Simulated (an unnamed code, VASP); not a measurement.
# Rh: VASP beside the unnamed code

```
Rh
1.0
     0.00000    1.92123    1.92123
     1.92123    0.00000    1.92123
     1.92123    1.92123    0.00000
Rh
1
Cartesian
  0.0000 0.0000 0.0000
```

Alike in both runs: task relaxation of cell and atoms; functional PBE; k mesh 18 × 18 × 18; occupations gaussian, width 0.1 eV; no spin polarisation.

```csv
,VASP,unnamed code
version,VASP 6.6.1,unnamed code
potentials or method,"VASP PAW PBE potentials, release 64 (Rh_pv)","scalar-relativistic, plane waves, PAW"
plane-wave cutoff (eV),600,420
valence electrons in the cell,15,17
```

VASP gave:

- gap on the k mesh at the Fermi level, each at its own relaxed structure (eV): none
- relaxed volume (Å³/atom): 14.04
- relaxed length of the cell vector where the two differ most in proportion (Å): 2.708

**Question.** Which values does the unnamed code return?

**Answer.** gap on the k mesh at the Fermi level, each at its own relaxed structure (eV): none; relaxed volume (Å³/atom): 14.05; relaxed length of the cell vector where the two differ most in proportion (Å): 2.708.

A gap of «none» marks a metal or a gap that the smearing closes. VASP's potentials hold 15 valence electrons a cell and the unnamed code's 17, so a difference there can come from the potentials and not from the codes.

How long it took:

- unnamed code: 5.4 s of wall time on 2 threads of an Arm Neoverse V1, started by `dft run input.yaml --threads 2 --pin off --max-ram 5120MiB --backend cpu --events-out ev --progress --plain --runs-dir out`.

Each run was timed once on a host shared with other jobs, which can slow it. The unnamed code's time covers its whole relaxation, of 4 steps. The unnamed code was a development build. These times show the scale of the cost.
